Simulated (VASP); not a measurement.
Wanted: the native input for a VASP 6.6.1 run.

* Task: single point
* Functional: PBEsol
* Potentials or basis: VASP PAW PBE potentials, release 64 (In_d, P, Ga_d)
* Cutoff: 400 eV
* k mesh: 6 × 4 × 6
* Occupations: fermi-dirac, width 0.05 eV
* Spin: no spin polarisation
* Dipole correction: no
* Further INCAR settings: ALGO = Normal; EDIFF = 1e-06; NBANDS = 26

The structure of InGaP2 lies in POSCAR:

```
InGaP2
1.0
    2.7192440000     -2.7192440000      0.0000000000
    0.0000000000      0.0000000000      5.4384880000
   -2.9115350000     -2.9115350000      0.0000000000
In P Ga
1 2 1
Direct
    0.0000000000      0.0000000000      0.0000000000
    0.0000000000      0.2500000000      0.5330220000
    0.5000000000      0.7500000000      0.0000000000
    0.5000000000      0.5000000000      0.5330220000
```

One way to write it, as run:

INCAR

```
SYSTEM = InGaP2
PREC = Accurate
ENCUT = 400
EDIFF = 1E-6
ISMEAR = -1
SIGMA = 0.05
LREAL = .FALSE.
LASPH = .TRUE.
NELM = 120
ALGO = Normal
ISIF = 2
LWAVE = .FALSE.
LCHARG = .TRUE.
GGA = PS
LELF = .TRUE.
LVHAR = .TRUE.
NBANDS = 26
GGA_COMPAT = .FALSE.
```

KPOINTS

```
Automatic mesh
0
G
  6 4 6
  0 0 0
```

Potentials or basis: VASP PAW PBE potentials, release 64 (In_d, P, Ga_d).

The run is started by

```console
$ cat potpaw_PBE.64/In_d/POTCAR potpaw_PBE.64/P/POTCAR potpaw_PBE.64/Ga_d/POTCAR > POTCAR
$ mpirun -np 1 vasp_std > vasp.out
```

Results of the run:

- Pressure: 6.6 GPa
- Largest force: 2.490 eV/Å
- Band gap on the k mesh: 0.77 eV (least direct gap 0.90 eV)

Caveat: the cell stands under pressure; semilocal functionals underestimate gaps, and a narrow one can read as zero; the PAW data sets were made with another functional, which shifts forces and pressure a little; spin-orbit coupling is left out, which moves the levels of the heavy elements.

It took 87 s on 1 thread of Intel Xeon 8481C (shared host), peak memory 0.23 GiB.
